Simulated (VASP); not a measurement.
# LaHg2 (P6/mmm) in VASP: notebook

The runs below take LaHg2 through electric field gradients, with LDA.

Everything below comes from runs of VASP 6.6.1. Logs are shortened: lines on timing, memory, paths and dates and some standing lists are left out, and cuts for length are marked.

### Step 1. The cell of the first run

It takes space group P6/mmm (No. 191, hexagonal). The conventional cell has a = 4.958 Å, b = 4.958 Å, c = 3.676 Å, α = 90.00°, β = 90.00°, γ = 120.00°. La (site symmetry 6/mmm) has 12 Hg at 3.40 Å and 2 La at 3.68 Å within 4.5 Å. Hg (site symmetry -6m2) has 5 Hg at 2.86 to 3.68 Å and 6 La at 3.40 Å within 3.8 Å.

### Step 2. Electric field gradients, LDA (zz strain of +1 %)

Contents of INCAR:

```
ALGO = Normal
EDIFF = 1E-8
ENCUT = 520
GGA = CA
ISIF = 2
ISMEAR = -1
LASPH = True
LCHARG = False
LEFG = True
LREAL = False
LWAVE = False
NBANDS = 24
NELM = 100
PREC = Accurate
SIGMA = 0.08
```

Contents of KPOINTS:

```
k-points
0
Gamma
  8 8 9
```

Contents of POSCAR:

```
LaHg2
1.0
    4.9579982887      0.0000000000      0.0000000000
   -2.4789991444      4.2937524700      0.0000000000
    0.0000000000      0.0000000000      3.6764000000
La Hg
1 2
Direct
    0.0000000000      0.0000000000      0.0000000000
    0.3333333333      0.6666666667      0.5000000000
    0.6666666667      0.3333333333      0.5000000000
```

Potentials or basis: VASP PAW LDA potentials, release 64 (La, Hg).

On the command line:

```bash
$ cat potpaw_LDA.64/La/POTCAR potpaw_LDA.64/Hg/POTCAR > POTCAR
$ mpirun -np 1 vasp_std > vasp.out
```

OUTCAR:

```text
EDIFF = 1E-8
   ENCUT = 520
   GGA = CA
   ISIF = 2
   ISMEAR = -1
   LASPH = True
   LREAL = False
   NELM = 100
   PREC = Accurate

 ion  position               nearest neighbor table
   1  0.000  0.000  0.000-   2 3.40   3 3.40   2 3.40   3 3.40   3 3.40   3 3.40   2 3.40   2 3.40
                             3 3.40   3 3.40   2 3.40   2 3.40
   2  0.333  0.667  0.500-   3 2.86   3 2.86   3 2.86   1 3.40   1 3.40   1 3.40   1 3.40   1 3.40
                             1 3.40
   3  0.667  0.333  0.500-   2 2.86   2 2.86   2 2.86   1 3.40   1 3.40   1 3.40   1 3.40   1 3.40
                             1 3.40

  LATTYP: Found a hexagonal cell.
 ALAT       =     4.9579982887
 C/A-ratio  =     0.7415089288

  Lattice vectors:

 A1 = (   4.9579982887,   0.0000000000,   0.0000000000)
 A2 = (  -2.4789991444,   4.2937524700,   0.0000000000)
 A3 = (   0.0000000000,   0.0000000000,   3.6764000000)

Analysis of symmetry for initial positions (statically):
=====================================================================
 Subroutine PRICEL returns:
 Original cell was already a primitive cell.

 Routine SETGRP: Setting up the symmetry group for a
 hexagonal supercell.

 Subroutine GETGRP returns: Found 24 space group operations
 (whereof 24 operations were pure point group operations)
 out of a pool of 24 trial point group operations.

The static configuration has the point symmetry D_6h.

Analysis of symmetry for dynamics (positions and initial velocities):
=====================================================================
 Subroutine PRICEL returns:
 Original cell was already a primitive cell.

 Routine SETGRP: Setting up the symmetry group for a
 hexagonal supercell.

 Subroutine GETGRP returns: Found 24 space group operations
 (whereof 24 operations were pure point group operations)
 out of a pool of 24 trial point group operations.

The dynamic configuration has the point symmetry D_6h.

 Subroutine INISYM returns: Found 24 space group operations
 (whereof 24 operations are pure point group operations),
 and found     1 'primitive' translations

----------------------------------------------------------------------------------------

                                     Primitive cell

  volume of cell :      78.2647

  direct lattice vectors                    reciprocal lattice vectors
     4.957998289  0.000000000  0.000000000     0.201694301  0.116448259  0.000000000
    -2.478999144  4.293752470  0.000000000     0.000000000  0.232896518  0.000000000
     0.000000000  0.000000000  3.676400000     0.000000000  0.000000000  0.272005223

  length of vectors
     4.957998289  4.957998289  3.676400000     0.232896518  0.232896518  0.272005223

  position of ions in fractional coordinates (direct lattice)
     0.000000000  0.000000000  0.000000000
     0.333333333  0.666666667  0.500000000
     0.666666667  0.333333333  0.500000000

  ion indices of the primitive-cell ions
   primitive index   ion index
                 1           1
                 2           2
                 3           3

----------------------------------------------------------------------------------------

 KPOINTS: k-points

Automatic generation of k-mesh.
 Grid dimensions read from file:
 generate k-points for:    8    8    9

 Generating k-lattice:

  Cartesian coordinates                     Fractional coordinates (reciprocal lattice)
     0.025211788  0.014556032  0.000000000     0.125000000  0.000000000  0.000000000
     0.000000000  0.029112065  0.000000000     0.000000000  0.125000000  0.000000000
     0.000000000  0.000000000  0.030222803     0.000000000  0.000000000  0.111111111

  Length of vectors
     0.029112065  0.029112065  0.030222803

  Shift w.r.t. Gamma in fractional coordinates (k-lattice)
     0.000000000  0.000000000  0.000000000

 Subroutine IBZKPT returns following result:
 ===========================================

 Found     50 irreducible k-points:

 Following reciprocal coordinates:
            Coordinates               Weight
  0.000000  0.000000  0.000000      1.000000
  0.125000  0.000000  0.000000      6.000000
  0.250000  0.000000  0.000000      6.000000
  0.375000 -0.000000  0.000000      6.000000
  0.500000  0.000000  0.000000      3.000000
  0.125000  0.125000  0.000000      6.000000
[... 16 lines left out ...]
  0.250000  0.000000  0.222222     12.000000
  0.375000 -0.000000  0.222222     12.000000
 [... further k-points ...]
   k-points           NKPTS =     50   k-points in BZ     NKDIM =     50   number of bands    NBANDS=     24
   number of dos      NEDOS =    301   number of ions     NIONS =      3
   total plane-waves  NPLWV =  44800
   dimension x,y,z NGX =    40 NGY =   40 NGZ =   28
   dimension x,y,z NGXF=    80 NGYF=   80 NGZF=   56
   ions per type =               1   2
   NGX,Y,Z   is equivalent  to a cutoff of  13.41, 13.41, 12.66 a.u.
   NGXF,Y,Z  is equivalent  to a cutoff of  26.82, 26.82, 25.32 a.u.
 SYSTEM =  unknown system
   PREC   = accura    normal or accurate (medium, high low for compatibility)
   ISTART =      0    job   : 0-new  1-cont  2-samecut
   ICHARG =      2    charge: 1-file 2-atom 10-const
   ISPIN  =      1    spin polarized calculation?
   LNONCOLLINEAR =      F non collinear calculations
   LSORBIT =      F    spin-orbit coupling
   LASPH  =      T    aspherical Exc in radial PAW
   ENCUT  =  520.0 eV  38.22 Ry    6.18 a.u.   9.22  9.22  6.84*2*pi/ulx,y,z
   NELM   =    100;   NELMIN=  2; NELMDL= -5     # of ELM steps
   EDIFF  = 0.1E-07   stopping-criterion for ELM
   LREAL  =      F    real-space projection
   EDIFFG = 0.1E-06   stopping-criterion for IOM
   NSW    =      0    number of steps for IOM
   IBRION =     -1    ionic relax: 0-MD 1-quasi-New 2-CG
   NFREE  =      0    steps in history (QN), initial steepest desc. (CG)
   ISIF   =      2    stress and relaxation
   ISYM   =      2    0-nonsym 1-usesym 2-fastsym
   POTIM  = 0.5000    time-step for ionic-motion
   TEBEG  =    0.0;   TEEND  =   0.0 temperature during run
   PSTRESS=    0.0 pullay stress
   NELECT =      35.0000    total number of electrons
   NUPDOWN=      -1.0000    fix difference up-down
   EMIN   =  10.00;   EMAX   =-10.00  energy-range for DOS
   EFERMI =   0.00;   METHOD = LEGACY
   ISMEAR =    -1;   SIGMA  =   0.08  broadening in eV -4-tet -1-fermi 0-gaus
   EFERMI_NEDOS =   21; number of points for ismear=-14 and -15
   IALGO  =     38    algorithm
   IMIX   =      4    mixing-type and parameters
     AMIX     =   0.40;   BMIX     =  1.00
     AMIX_MAG =   1.60;   BMIX_MAG =  1.00
  volume/ion in A,a.u.               =      26.09       176.05
  Fermi-wavevector in a.u.,A,eV,Ry     =   1.251917  2.365780 21.324352  1.567296
  Thomas-Fermi vector in A             =   2.385842
   LORBIT       =      0    0 simple, 1 ext, 2 COOP (PROOUT), +10 PAW based schemes
   GGA     = CA    functional components
   LHFCALC =     F    Hartree Fock is set to
   AEXX    =    0.0000 exact exchange contribution
   IVDW    =     0    specifies the selected vdW correction
   LEPSILON=     F    determine dielectric tensor
   LRPA    =     F    only Hartree local field effects (RPA)
 non-spin polarized calculation
  energy-cutoff  :      520.00
  volume of cell :       78.26
 maximum number of plane-waves:      2137
 NGX is ok and might be reduce to    40

 number of electron      35.0000000 magnetization

 Free energy of the ion-electron system (eV)
  ---------------------------------------------------
  ext. energy  EPLUGINS =         0.00000000
  ---------------------------------------------------
  free energy    TOTEN  =        -9.33264259 eV

  energy without entropy =       -9.27819046  energy(sigma->0) =       -9.30541652

 E-fermi :   5.7047     XC(G=0): -10.9004

 val. band max:        5.7000741882   @ k =   0.2500   0.1250   0.3333
 cond. band min:       5.7399997795   @ k =   0.3750   0.2500   0.3333
 fundamental gap:      0.0399255913
 Fermi energy:         5.7047192686

 k-point     1 :       0.0000    0.0000    0.0000
  band No.  band energies     occupation
      1     -27.2589      2.00000
      2     -11.0171      2.00000
      3     -11.0171      2.00000
      4     -10.6002      2.00000
      5      -2.8903      2.00000
      6      -2.0219      2.00000
[... 16 lines left out ...]
     23       7.3289      0.00000
     24       7.3645      0.00000
[... 598 lines left out ...]
      2     -11.0643      2.00000
      3     -11.0045      2.00000
      4     -10.9838      2.00000
      5      -2.5756      2.00000
      6      -2.3682      2.00000
[... 16 lines left out ...]
     23       7.2778      0.00000
     24       7.3149      0.00000

 [... further k-points ...]
[... 5 lines left out ...]
  --------------------------------------------------------------------------------------
  -------------------------------------------------------------------------------------
  Total       -1.2336154     -1.2336154     -1.9044331      0.0000000      0.0000000      0.0000000
  in kB      -25.2536552    -25.2536552    -38.9861345      0.0000000      0.0000000      0.0000000
  external PRESSURE =     -29.8311483 kB  Pullay stress =       0.0000000 kB

 VOLUME and BASIS-vectors are now :
 -----------------------------------------------------------------------------
  energy-cutoff  :      520.00
  volume of cell :       78.26
      direct lattice vectors                 reciprocal lattice vectors
     4.957998289  0.000000000  0.000000000     0.201694301  0.116448259  0.000000000
    -2.478999144  4.293752470  0.000000000     0.000000000  0.232896518  0.000000000
     0.000000000  0.000000000  3.676400000     0.000000000  0.000000000  0.272005223

 POSITION                                       TOTAL-FORCE (eV/Angst)
 -----------------------------------------------------------------------------------
      0.00000      0.00000      0.00000         0.000000      0.000000      0.000000
     -0.00000      2.86250      1.83820         0.000000     -0.000000      0.000000
      2.47900      1.43125      1.83820        -0.000000      0.000000      0.000000
 -----------------------------------------------------------------------------------
    total drift:                                0.000000      0.000000      0.000000

  FREE ENERGIE OF THE ION-ELECTRON SYSTEM (eV)
  ---------------------------------------------------
  free  energy   TOTEN  =        -9.3326425930 eV

  energy  without entropy=       -9.2781904567  energy(sigma->0) =       -9.30541652

 Electric field gradients (V/A^2)
---------------------------------------------------------------------
 ion       V_xx      V_yy      V_zz      V_xy      V_xz      V_yz
---------------------------------------------------------------------
   1     -31.663   -31.663    63.327     0.000    -0.000    -0.000
   2    -159.320  -159.320   318.641     0.000     0.000    -0.000
   3    -159.320  -159.320   318.641     0.000     0.000    -0.000
---------------------------------------------------------------------

 Electric field gradients after diagonalization (V/A^2)
 (convention: |V_zz| > |V_xx| > |V_yy|)
----------------------------------------------------------------------
 ion       V_xx      V_yy      V_zz     asymmetry (V_yy - V_xx)/ V_zz
----------------------------------------------------------------------
   1     -31.664   -31.663    63.327       0.000
   2    -159.321  -159.320   318.641       0.000
   3    -159.321  -159.320   318.641       0.000
----------------------------------------------------------------------

           NMR quadrupolar parameters

 Cq : quadrupolar parameter    Cq=e*Q*V_zz/h
 eta: asymmetry parameters     (V_yy - V_xx)/ V_zz
 Q  : nuclear electric quadrupole moment in mb (millibarn)
----------------------------------------------------------------------
 ion       Cq(MHz)       eta       Q (mb)
----------------------------------------------------------------------
   1       0.153       0.000       1.000
   2       0.770       0.000       1.000
   3       0.770       0.000       1.000
----------------------------------------------------------------------
```

Run time: 51 s. Hardware: 1 thread of Intel Xeon 6975P-C (Granite Rapids), shared host; peak memory 0.24 GiB.

Results:

* Free energy: -9.3326 eV
* Pressure: -3.0 GPa
* Band gap on the k mesh: zero (an odd number of electrons rules out a gap without spin polarisation)
* Largest electric field gradient by atom: La +63.3; Hg +318.6 V/Å²

Stress tensor (GPa, compression positive):
```
-2.53  0.00  0.00
 0.00 -2.53  0.00
 0.00  0.00 -3.90
```

Electric field gradients, principal values (V/Å²):
```
atom     least    middle  greatest (by size)
1 La   -31.663   -31.664              63.327
2 Hg  -159.320  -159.321             318.641
3 Hg  -159.320  -159.321             318.641
```

Caveat: the cell differs from its parent crystal (zz strain of +1 %); without QUAD_EFG the Cq values of the log hold for a quadrupole moment of 1 mb, not for the nuclei; spin-orbit coupling is left out, which moves the levels of the heavy elements.

### Step 3. Electric field gradients, LDA (zz strain of +1 %)

Contents of INCAR:

```
SYSTEM = LaHg2
ALGO = Normal
EDIFF = 1E-8
ENCUT = 520
GGA = CA
ISIF = 2
ISMEAR = -1
LASPH = .TRUE.
LCHARG = .FALSE.
LEFG = .TRUE.
LREAL = .FALSE.
LWAVE = .FALSE.
NBANDS = 24
NELM = 100
PREC = Accurate
SIGMA = 0.08
```

Contents of KPOINTS:

```
k-points
0
G
  8 8 9
  0 0 0
```

POSCAR is that of step 2.

Potentials or basis: VASP PAW LDA potentials, release 64 (La, Hg).

On the command line:

```bash
$ cat potpaw_LDA.64/La/POTCAR potpaw_LDA.64/Hg/POTCAR > POTCAR
$ mpirun -np 1 vasp_std > vasp.out
```

OUTCAR:

```text
SYSTEM = LaHg2
   EDIFF = 1E-8
   ENCUT = 520
   GGA = CA
   ISIF = 2
   ISMEAR = -1
   LASPH = .TRUE.
   LREAL = .FALSE.
   NELM = 100
   PREC = Accurate

 ion  position               nearest neighbor table
   1  0.000  0.000  0.000-   2 3.40   3 3.40   2 3.40   3 3.40   3 3.40   3 3.40   2 3.40   2 3.40
                             3 3.40   3 3.40   2 3.40   2 3.40
   2  0.333  0.667  0.500-   3 2.86   3 2.86   3 2.86   1 3.40   1 3.40   1 3.40   1 3.40   1 3.40
                             1 3.40
   3  0.667  0.333  0.500-   2 2.86   2 2.86   2 2.86   1 3.40   1 3.40   1 3.40   1 3.40   1 3.40
                             1 3.40

  LATTYP: Found a hexagonal cell.
 ALAT       =     4.9579982887
 C/A-ratio  =     0.7415089288

  Lattice vectors:

 A1 = (   4.9579982887,   0.0000000000,   0.0000000000)
 A2 = (  -2.4789991444,   4.2937524700,   0.0000000000)
 A3 = (   0.0000000000,   0.0000000000,   3.6764000000)

Analysis of symmetry for initial positions (statically):
=====================================================================
[... 850 lines left out ...]
 POSITION                                       TOTAL-FORCE (eV/Angst)
 -----------------------------------------------------------------------------------
      0.00000      0.00000      0.00000         0.000000      0.000000      0.000000
     -0.00000      2.86250      1.83820         0.000000     -0.000000      0.000000
      2.47900      1.43125      1.83820        -0.000000      0.000000      0.000000
 -----------------------------------------------------------------------------------
    total drift:                                0.000000      0.000000      0.000000

  FREE ENERGIE OF THE ION-ELECTRON SYSTEM (eV)
  ---------------------------------------------------
  free  energy   TOTEN  =        -9.3326425930 eV

  energy  without entropy=       -9.2781904567  energy(sigma->0) =       -9.30541652

 Electric field gradients (V/A^2)
---------------------------------------------------------------------
 ion       V_xx      V_yy      V_zz      V_xy      V_xz      V_yz
---------------------------------------------------------------------
   1     -31.663   -31.663    63.327     0.000    -0.000    -0.000
   2    -159.320  -159.320   318.641     0.000     0.000    -0.000
   3    -159.320  -159.320   318.641     0.000     0.000    -0.000
---------------------------------------------------------------------

 Electric field gradients after diagonalization (V/A^2)
 (convention: |V_zz| > |V_xx| > |V_yy|)
----------------------------------------------------------------------
 ion       V_xx      V_yy      V_zz     asymmetry (V_yy - V_xx)/ V_zz
----------------------------------------------------------------------
   1     -31.664   -31.663    63.327       0.000
   2    -159.321  -159.320   318.641       0.000
   3    -159.321  -159.320   318.641       0.000
----------------------------------------------------------------------

           NMR quadrupolar parameters

 Cq : quadrupolar parameter    Cq=e*Q*V_zz/h
 eta: asymmetry parameters     (V_yy - V_xx)/ V_zz
 Q  : nuclear electric quadrupole moment in mb (millibarn)
----------------------------------------------------------------------
 ion       Cq(MHz)       eta       Q (mb)
----------------------------------------------------------------------
   1       0.153       0.000       1.000
   2       0.770       0.000       1.000
   3       0.770       0.000       1.000
----------------------------------------------------------------------
```

It took 62 s on 1 thread of Intel Xeon 6975P-C (Granite Rapids), shared host; peak memory 0.24 GiB.

Results:

| Item | Value |
| --- | --- |
| Free energy | -9.3326 eV |
| Pressure | -3.0 GPa |
| Band gap on the k mesh | zero (an odd number of electrons rules out a gap without spin polarisation) |
| Largest electric field gradient by atom | La +63.3; Hg +318.6 V/Å² |

Stress tensor (GPa, compression positive):
```
-2.53  0.00  0.00
 0.00 -2.53  0.00
 0.00  0.00 -3.90
```

Electric field gradients, principal values (V/Å²):
| atom | least | middle | greatest (by size) |
| --- | --- | --- | --- |
| 1 La | -31.663 | -31.664 | 63.327 |
| 2 Hg | -159.320 | -159.321 | 318.641 |
| 3 Hg | -159.320 | -159.321 | 318.641 |

Caveat: the cell differs from its parent crystal (zz strain of +1 %); without QUAD_EFG the Cq values of the log hold for a quadrupole moment of 1 mb, not for the nuclei; spin-orbit coupling is left out, which moves the levels of the heavy elements.

[end of part 1 of 2]

The gap in the log of VASP goes by the Fermi energy; the results here count the filled bands.